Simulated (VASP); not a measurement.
# Si (a cell with a defect): single point with PBE

The system is Si (a cell with a defect).

```
Si
1.0
     0.00000    5.43000    5.43000
     5.43000    0.00000    5.43000
     5.43000    5.43000    0.00000
Si
17
Direct
  0.00828 0.00847 0.98019
  0.12609 0.12638 0.11610
  0.98403 0.98427 0.48589
  0.10901 0.10915 0.61202
  0.01325 0.49817 0.99853
  0.15123 0.61457 0.11609
  0.00782 0.47768 0.51023
  0.12604 0.61444 0.62681
  0.49789 0.01353 0.99854
  0.61439 0.15141 0.11613
  0.47752 0.00800 0.51024
  0.61420 0.12631 0.62681
  0.51792 0.51810 0.01916
  0.64434 0.64462 0.14404
  0.49780 0.49808 0.51273
  0.61375 0.61393 0.65280
  0.80837 0.80857 0.31052
```

```json
{
 "Program": "VASP 6.6.1",
 "Task": "single point",
 "Functional": "PBE",
 "Potentials or basis": "VASP PAW PBE potentials, release 64 (Si)",
 "Cutoff": "400 eV",
 "k mesh": "2 × 2 × 2",
 "Occupations": "gaussian, width 0.05 eV",
 "Spin": "no spin polarisation"
}
```

The pressure is 4.9 GPa and the largest force is 0.026 eV/Å. The band gap on the k mesh is 0.01 eV.

Forces in eV/Å, atoms in the order of the input:
```
Si  -0.007 -0.006  0.001
Si  -0.008 -0.006  0.001
Si  -0.007 -0.007 -0.002
Si  -0.007 -0.008  0.003
Si  -0.005  0.007 -0.001
Si  -0.005  0.005  0.008
Si  -0.005 -0.004 -0.001
Si  -0.002  0.004 -0.007
Si   0.006 -0.006 -0.001
Si   0.005 -0.007  0.008
Si  -0.002 -0.005 -0.002
Si   0.004 -0.002 -0.007
Si   0.006  0.005  0.007
Si   0.017  0.017  0.009
Si   0.011  0.012 -0.010
Si   0.010  0.011  0.002
Si  -0.010 -0.008 -0.007
```

Stress tensor (GPa, compression positive):
```
 4.87 -0.44 -0.45
-0.44  4.87 -0.45
-0.45 -0.45  4.86
```

Levels at points of the mesh, in eV from the valence-band top:
| k point | band 30 | band 31 | band 32 | band 33 | band 34 | band 35 | band 36 | band 37 | band 38 | band 39 |
| --- | --- | --- | --- | --- | --- | --- | --- | --- | --- | --- |
| (0.00, 0.00, 0.00) | -1.45 | -1.39 | -0.66 | -0.66 | -0.48 | 0.01 | 0.02 | 0.29 | 0.30 | 0.85 |
| (0.50, 0.00, 0.00) | -1.41 | -1.36 | -1.33 | -0.83 | -0.29 | 0.31 | 0.66 | 0.98 | 1.14 | 1.38 |
| (0.00, 0.50, 0.00) | -1.41 | -1.36 | -1.33 | -0.83 | -0.29 | 0.31 | 0.66 | 0.98 | 1.14 | 1.38 |
| (0.00, 0.00, 0.50) | -1.41 | -1.36 | -1.33 | -0.83 | -0.28 | 0.30 | 0.66 | 0.97 | 1.14 | 1.38 |
| (0.50, 0.50, 0.50) | -1.40 | -1.40 | -1.25 | -1.25 | 0.00 | 0.48 | 0.49 | 1.23 | 1.24 | 1.28 |
| (0.50, 0.50, 0.00) | -1.87 | -1.85 | -1.70 | -0.41 | -0.22 | 0.55 | 1.44 | 1.53 | 1.65 | 2.04 |
| (0.00, 0.50, 0.50) | -1.87 | -1.85 | -1.70 | -0.41 | -0.22 | 0.56 | 1.45 | 1.53 | 1.65 | 2.04 |
| (0.50, 0.00, 0.50) | -1.87 | -1.85 | -1.70 | -0.41 | -0.22 | 0.56 | 1.45 | 1.53 | 1.65 | 2.04 |

Wall time 82 s on 1 thread of Intel Xeon 8481C, with other jobs on the host, peak memory 0.34 GiB.

Caveat: the k points lie up to 0.50 Å⁻¹ apart.
